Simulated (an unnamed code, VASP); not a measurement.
Two plane-wave programs on EuO

File INCAR:

```
SYSTEM = EuO
PREC = Accurate
ENCUT = 600
EDIFF = 1E-6
ISMEAR = -1
SIGMA = 0.03
LREAL = .FALSE.
LASPH = .TRUE.
NELM = 200
ALGO = Normal
ISIF = 2
LWAVE = .FALSE.
LCHARG = .FALSE.
ISPIN = 2
MAGMOM = 7.42 7.42 -0.09 -0.09
LORBIT = 11
LMAXMIX = 6
LDAU = .TRUE.
LDAUTYPE = 2
LDAUL = 3 -1
LDAUU = 5.3 0
LDAUJ = 0 0
LDAUPRINT = 1
GGA = PE
NBANDS = 35
ISYM = 0
GGA_COMPAT = .FALSE.
```

Contents of KPOINTS:

```
regular mesh
0
G
  6 6 3
  0 0 0
```

POSCAR

```
EuO
1.0
    0.0000000000      2.5719500000      2.5719500000
    2.5719500000      0.0000000000      2.5719500000
    5.1439000000      5.1439000000      0.0000000000
Eu O
2 2
Direct
    0.0000000000      0.0000000000      0.0000000000
    0.0000000000      0.0000000000      0.5000000000
    0.5000000000      0.5000000000      0.2500000000
    0.5000000000      0.5000000000      0.7500000000
```

Input for the unnamed code:

```yaml
crystal:
  lattice:
    - [0.0, 2.57195, 2.57195]
    - [2.57195, 0.0, 2.57195]
    - [5.1439, 5.1439, 0.0]
  atoms:
    - { symbol: Eu, position: [0.0, 0.0, 0.0], spin: 7.0 }
    - { symbol: Eu, position: [0.0, 0.0, 0.5], spin: 7.0 }
    - { symbol: O, position: [0.5, 0.5, 0.25] }
    - { symbol: O, position: [0.5, 0.5, 0.75] }
  symmetry: { detect: false, time_reversal: true }
magnetization:
  spin_polarized: true
hamiltonian:
  xc: pbe
  pseudopotentials: { kind: paw }
  hubbard:
    sites:
      - { site: 0, l: f, u_eff: 5.3, starting_ns: [{ spin: up, occupation_matrix: s0up }, { spin: down, occupation_matrix: s0down }] }
      - { site: 1, l: f, u_eff: 5.3, starting_ns: [{ spin: up, occupation_matrix: s1up }, { spin: down, occupation_matrix: s1down }] }
    occupation_matrices:
      s0up:
        matrix:
          - [0.999999, 0.0, 0.0, 0.0, 0.0, 0.0, 0.0]
          - [0.0, 0.999999, 0.0, 0.0, 0.0, 0.0, 0.0]
          - [0.0, 0.0, 0.999999, 0.0, 0.0, 0.0, 0.0]
          - [0.0, 0.0, 0.0, 0.999999, 0.0, 0.0, 0.0]
          - [0.0, 0.0, 0.0, 0.0, 0.999999, 0.0, 0.0]
          - [0.0, 0.0, 0.0, 0.0, 0.0, 0.999999, 0.0]
          - [0.0, 0.0, 0.0, 0.0, 0.0, 0.0, 0.999999]
      s0down:
        matrix:
          - [1.0e-06, 0.0, 0.0, 0.0, 0.0, 0.0, 0.0]
          - [0.0, 1.0e-06, 0.0, 0.0, 0.0, 0.0, 0.0]
          - [0.0, 0.0, 1.0e-06, 0.0, 0.0, 0.0, 0.0]
          - [0.0, 0.0, 0.0, 1.0e-06, 0.0, 0.0, 0.0]
          - [0.0, 0.0, 0.0, 0.0, 1.0e-06, 0.0, 0.0]
          - [0.0, 0.0, 0.0, 0.0, 0.0, 1.0e-06, 0.0]
          - [0.0, 0.0, 0.0, 0.0, 0.0, 0.0, 1.0e-06]
      s1up:
        matrix:
          - [0.999999, 0.0, 0.0, 0.0, 0.0, 0.0, 0.0]
          - [0.0, 0.999999, 0.0, 0.0, 0.0, 0.0, 0.0]
          - [0.0, 0.0, 0.999999, 0.0, 0.0, 0.0, 0.0]
          - [0.0, 0.0, 0.0, 0.999999, 0.0, 0.0, 0.0]
          - [0.0, 0.0, 0.0, 0.0, 0.999999, 0.0, 0.0]
          - [0.0, 0.0, 0.0, 0.0, 0.0, 0.999999, 0.0]
          - [0.0, 0.0, 0.0, 0.0, 0.0, 0.0, 0.999999]
      s1down:
        matrix:
          - [1.0e-06, 0.0, 0.0, 0.0, 0.0, 0.0, 0.0]
          - [0.0, 1.0e-06, 0.0, 0.0, 0.0, 0.0, 0.0]
          - [0.0, 0.0, 1.0e-06, 0.0, 0.0, 0.0, 0.0]
          - [0.0, 0.0, 0.0, 1.0e-06, 0.0, 0.0, 0.0]
          - [0.0, 0.0, 0.0, 0.0, 0.999999, 0.0, 0.0]
          - [0.0, 0.0, 0.0, 0.0, 0.0, 1.0e-06, 0.0]
          - [0.0, 0.0, 0.0, 0.0, 0.0, 0.0, 1.0e-06]
basis:
  ecutwfc: 420
kpoints:
  mp_grid: { grid: [6, 6, 3] }
scf:
  occupations: { method: fermi_dirac, width: 0.03 }
  lower_state_search: "off"
  max_iter: 200
output:
  forces: true
  stress: true
```

Alike in both runs: task single point; functional PBE; k mesh 6 × 6 × 3; occupations fermi-dirac, width 0.03 eV; collinear spin; Hubbard terms Eu f U = 5.3 eV.

|  | VASP | unnamed code |
| --- | --- | --- |
| version | VASP 6.6.1 | unnamed code |
| potentials or method | VASP PAW PBE potentials, release 64 (Eu, O) | PAW, plane waves, scalar-relativistic |
| plane-wave cutoff (eV) | 600 | 420 |
| valence electrons in the cell | 46 | 46 |

```tsv
	VASP	unnamed code	unnamed code less VASP
pressure (GPa)	0.5	1.3	+0.75
net moment per atom (μB)	3.50	3.50	0.000
size of the moment on the site where the two differ most (μB)	6.71	6.75	+0.033
```

Site moments also hang on the region over which each program counts them. The programs project onto different local orbitals, so the same U acts differently, and such runs can settle in different states. The unnamed code's warnings: specified occupation not kept.

Neither program's run includes spin-orbit coupling.
